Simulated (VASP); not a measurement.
# CoSi (CsCl type) (Pm-3m) in VASP: relaxation of cell and atoms with PBE

Aim: the relaxation of cell and atoms of CoSi (CsCl type) with PBE.

Everything below comes from runs of VASP 6.6.1. Logs are shortened: lines on timing, memory, paths and dates and some standing lists are left out, and cuts for length are marked.

## Step 1: The cell of the first run

It takes space group Pm-3m (No. 221, cubic). Conventional cell: a = 2.665 Å, b = 2.665 Å, c = 2.665 Å, α = 90.00°, β = 90.00°, γ = 90.00°. Co (site symmetry m-3m) has 8 Si at 2.31 Å and 6 Co at 2.66 Å within 3.1 Å. Si (site symmetry m-3m) has 8 Co at 2.31 Å and 6 Si at 2.66 Å within 3.1 Å.

## Step 2: Relaxation of cell and atoms, PBE, target pressure 68 GPa, at which the enthalpy is minimised

INCAR

```
PREC = Accurate
ENCUT = 600
EDIFF = 1E-6
ISMEAR = -1
SIGMA = 0.08
LREAL = False
LASPH = True
NELM = 60
ALGO = Normal
ISIF = 3
LWAVE = False
LCHARG = False
GGA = PE
IBRION = 2
NSW = 60
EDIFFG = -0.005
PSTRESS = 680.0
```

KPOINTS

```
Automatic mesh
0
Gamma
  15 15 15
```

POSCAR

```
CoSi
1.0
    2.6648684991      0.0000000000      0.0000000000
    0.0000000000      2.6648684991      0.0000000000
    0.0000000000      0.0000000000      2.6648684991
Co Si
1 1
Direct
    0.0000000000      0.0000000000      0.0000000000
    0.5000000000      0.5000000000      0.5000000000
```

Potentials or basis: VASP PAW PBE potentials, release 64 (Co, Si).

On the command line:

```
$ cat potpaw_PBE.64/Co/POTCAR potpaw_PBE.64/Si/POTCAR > POTCAR
$ mpirun -np 1 vasp_std > vasp.out
```

OUTCAR:

```text
PREC = Accurate
   ENCUT = 600
   EDIFF = 1E-6
   ISMEAR = -1
   LREAL = False
   LASPH = True
   NELM = 60
   ISIF = 3
   GGA = PE
   IBRION = 2
   NSW = 60
   EDIFFG = -0.005
   PSTRESS = 680.0

 ion  position               nearest neighbor table
   1  0.000  0.000  0.000-   2 2.31   2 2.31   2 2.31   2 2.31   2 2.31   2 2.31   2 2.31   2 2.31

   2  0.500  0.500  0.500-   1 2.31   1 2.31   1 2.31   1 2.31   1 2.31   1 2.31   1 2.31   1 2.31

  LATTYP: Found a simple cubic cell.
 ALAT       =     2.6648684991

  Lattice vectors:

 A1 = (   2.6648684991,   0.0000000000,   0.0000000000)
 A2 = (   0.0000000000,   2.6648684991,   0.0000000000)
 A3 = (   0.0000000000,   0.0000000000,   2.6648684991)

Analysis of symmetry for initial positions (statically):
=====================================================================
 Subroutine PRICEL returns:
 Original cell was already a primitive cell.

 Routine SETGRP: Setting up the symmetry group for a
 simple cubic supercell.

 Subroutine GETGRP returns: Found 48 space group operations
 (whereof 48 operations were pure point group operations)
 out of a pool of 48 trial point group operations.

The static configuration has the point symmetry O_h .

Analysis of symmetry for dynamics (positions and initial velocities):
=====================================================================
 Subroutine PRICEL returns:
 Original cell was already a primitive cell.

 Routine SETGRP: Setting up the symmetry group for a
 simple cubic supercell.

 Subroutine GETGRP returns: Found 48 space group operations
 (whereof 48 operations were pure point group operations)
 out of a pool of 48 trial point group operations.

The dynamic configuration has the point symmetry O_h .

 Subroutine INISYM returns: Found 48 space group operations
 (whereof 48 operations are pure point group operations),
 and found     1 'primitive' translations

----------------------------------------------------------------------------------------

                                     Primitive cell

  volume of cell :      18.9246

  direct lattice vectors                    reciprocal lattice vectors
     2.664868499  0.000000000  0.000000000     0.375253038  0.000000000  0.000000000
     0.000000000  2.664868499  0.000000000     0.000000000  0.375253038  0.000000000
     0.000000000  0.000000000  2.664868499     0.000000000  0.000000000  0.375253038
[... 92 lines left out ...]
   POTIM  = 0.5000    time-step for ionic-motion
   TEBEG  =    0.0;   TEEND  =   0.0 temperature during run
   PSTRESS=  680.0 pullay stress
   NELECT =      13.0000    total number of electrons
   NUPDOWN=      -1.0000    fix difference up-down
   EMIN   =  10.00;   EMAX   =-10.00  energy-range for DOS
   EFERMI =   0.00;   METHOD = LEGACY
   ISMEAR =    -1;   SIGMA  =   0.08  broadening in eV -4-tet -1-fermi 0-gaus
   EFERMI_NEDOS =   21; number of points for ismear=-14 and -15
   IALGO  =     38    algorithm
   IMIX   =      4    mixing-type and parameters
     AMIX     =   0.40;   BMIX     =  1.00
     AMIX_MAG =   1.60;   BMIX_MAG =  1.00
  volume/ion in A,a.u.               =       9.46        63.85
  Fermi-wavevector in a.u.,A,eV,Ry     =   1.444487  2.729684 28.389119  2.086541
  Thomas-Fermi vector in A             =   2.562776
   LORBIT       =      0    0 simple, 1 ext, 2 COOP (PROOUT), +10 PAW based schemes
   GGA     = PE    functional components
   LHFCALC =     F    Hartree Fock is set to
   AEXX    =    0.0000 exact exchange contribution
   IVDW    =     0    specifies the selected vdW correction
   LEPSILON=     F    determine dielectric tensor
   LRPA    =     F    only Hartree local field effects (RPA)
 conjugate gradient relaxation of ions
 non-spin polarized calculation
  energy-cutoff  :      600.00
  volume of cell :       18.92
 maximum number of plane-waves:       655
 NGX is ok and might be reduce to    24
   NGX = 11   NGY = 11   NGZ = 11

--------------------------------------- Ionic step        1  -------------------------------------------

 number of electron      12.9999995 magnetization

 Free energy of the ion-electron system (eV)
  ---------------------------------------------------
  ext. energy  EPLUGINS =         0.00000000
  ---------------------------------------------------
  free energy    TOTEN  =       -13.03094866 eV

  energy without entropy =      -12.99358749  energy(sigma->0) =      -13.01226807

------------------------ aborting loop because EDIFF is reached ----------------------------------------

  FORCE on cell =-STRESS in cart. coord.  units (eV):
  Direction    XX          YY          ZZ          XY          YZ          ZX
  --------------------------------------------------------------------------------------
  -------------------------------------------------------------------------------------
  Total        4.2572892      4.2572892      4.2572892      0.0000000      0.0000000     -0.0000000
  in kB      360.4262239    360.4262239    360.4262239      0.0000000      0.0000000     -0.0000000
  external PRESSURE =    -319.5737761 kB  Pullay stress =     680.0000000 kB
[... 215 lines left out ...]
--------------------------------------- Ionic step        7  -------------------------------------------

 number of electron      13.0000007 magnetization

 Free energy of the ion-electron system (eV)
  ---------------------------------------------------
  ext. energy  EPLUGINS =         0.00000000
  ---------------------------------------------------
  free energy    TOTEN  =       -12.60195476 eV

  energy without entropy =      -12.56784957  energy(sigma->0) =      -12.58490216

 E-fermi :  16.3698     XC(G=0): -14.0014

 val. band max:       16.3678917919   @ k =   0.3333   0.1333   0.0667
 cond. band min:      16.3744505095   @ k =   0.4667   0.4667   0.3333
 fundamental gap:      0.0065587176
 Fermi energy:        16.3698283273

 k-point     1 :       0.0000    0.0000    0.0000
  band No.  band energies     occupation
      1       0.2073      2.00000
      2      11.2685      2.00000
      3      11.2685      2.00000
      4      14.6860      2.00000
      5      14.6860      2.00000
      6      14.6860      2.00000
      7      20.0413      0.00000
      8      20.0413      0.00000
      9      20.0413      0.00000
     10      24.5210      0.00000
[... 287 lines left out ...]
 k-point    24 :       0.3333    0.2000    0.0000
  band No.  band energies     occupation
      1       3.3844      2.00000
      2       9.2555      2.00000
      3      11.5787      2.00000
      4      12.9617      2.00000
      5      13.4945      2.00000
      6      14.3000      2.00000
      7      16.3668      1.01911
      8      19.7242      0.00000
      9      24.3564      0.00000
     10      24.4133      0.00000

 [... further k-points ...]
[... 5 lines left out ...]
  --------------------------------------------------------------------------------------
  -------------------------------------------------------------------------------------
  Total        7.4552607      7.4552607      7.4552607     -0.0000000     -0.0000000     -0.0000000
  in kB      679.5630105    679.5630105    679.5630105     -0.0000000     -0.0000000     -0.0000000
  external PRESSURE =      -0.4369895 kB  Pullay stress =     680.0000000 kB
[... 21 lines left out ...]
  energy  without entropy=      -12.5678495671  energy(sigma->0) =      -12.58490216

  enthalpy is  TOTEN    =        -5.1418999842 eV   P V=        7.4600547769

 reached required accuracy - stopping structural energy minimisation
```

OSZICAR:

```text
N       E                     dE             d eps       ncg     rms          rms(c)
DAV:   1     0.499090565447E+02    0.49909E+02   -0.63381E+03  2410   0.157E+03
DAV:   2    -0.123210131215E+02   -0.62230E+02   -0.59398E+02  2422   0.238E+02
DAV:   3    -0.143824025093E+02   -0.20614E+01   -0.20106E+01  2880   0.520E+01
[... 55 lines left out ...]
   6 F= -.51418932E+01 E0= -.51248332E+01  d E =0.586886E-05
       N       E                     dE             d eps       ncg     rms          rms(c)
DAV:   1    -0.126019831512E+02    0.34239E-02   -0.47240E-04  2620   0.443E-01    0.540E-02
DAV:   2    -0.126019983163E+02   -0.15165E-04   -0.72266E-04  2822   0.503E-01    0.490E-02
DAV:   3    -0.126019554934E+02    0.42823E-04   -0.27290E-04  2804   0.312E-01    0.112E-02
DAV:   4    -0.126019547611E+02    0.73228E-06   -0.32954E-06  2156   0.239E-02
   7 F= -.51419000E+01 E0= -.51248474E+01  d E =-.942646E-06
```

Run time: 1.9 min. Hardware: 1 thread of Intel Xeon Platinum 8175M at 2.50GHz (Skylake/Cascade Lake), shared host; peak memory 0.17 GiB.

What came out:

* Free energy: -12.6020 eV
* Relaxed volume: 8.79 Å³/atom
* Relaxed cell: a = 2.600 Å, b = 2.600 Å, c = 2.600 Å, α = 90.00°, β = 90.00°, γ = 90.00°
* Space group after relaxing (to 0.1 Å): Pm-3m (No. 221)
* Energy change on relaxing (the run minimises the enthalpy): +214.5 meV/atom
* Ionic steps: 7
* Pressure after relaxing: 68.0 GPa
* Band gap on the k mesh: zero (an odd number of electrons rules out a gap without spin polarisation)

The path:
```
step  energy change (eV)  largest force (eV/Å)  pressure (GPa)  volume (Å³)
   1              0.0000                0.0000           36.04        18.92
   2              3.2896                0.0000          230.42        14.21
   3              0.3815                0.0000           64.67        17.69
   4              0.4197                0.0000           67.45        17.60
   5              0.4306                0.0000           68.10        17.57
   6              0.4255                0.0000           67.79        17.59
   7              0.4290                0.0000           67.96        17.58
```

Final structure:
```
Co Si
1.0
     2.60005    0.00000    0.00000
     0.00000    2.60005    0.00000
     0.00000    0.00000    2.60005
Co Si
1 1
Direct
  0.00000 0.00000 0.00000
  0.50000 0.50000 0.50000
```

Levels at points of the mesh, in eV from the Fermi level:
```
           k point  band 2  band 3  band 4  band 5  band 6  band 7  band 8  band 9  band 10
(0.00, 0.00, 0.00)   -5.10   -5.10   -1.68   -1.68   -1.68    3.67    3.67    3.67     8.15
```

Caveat: the cell is relaxed towards a set pressure, so the run minimises the enthalpy, not the energy; the run has no spin polarisation. Spin polarisation is off, so any magnetic state and its effect on volume and gap are missing.
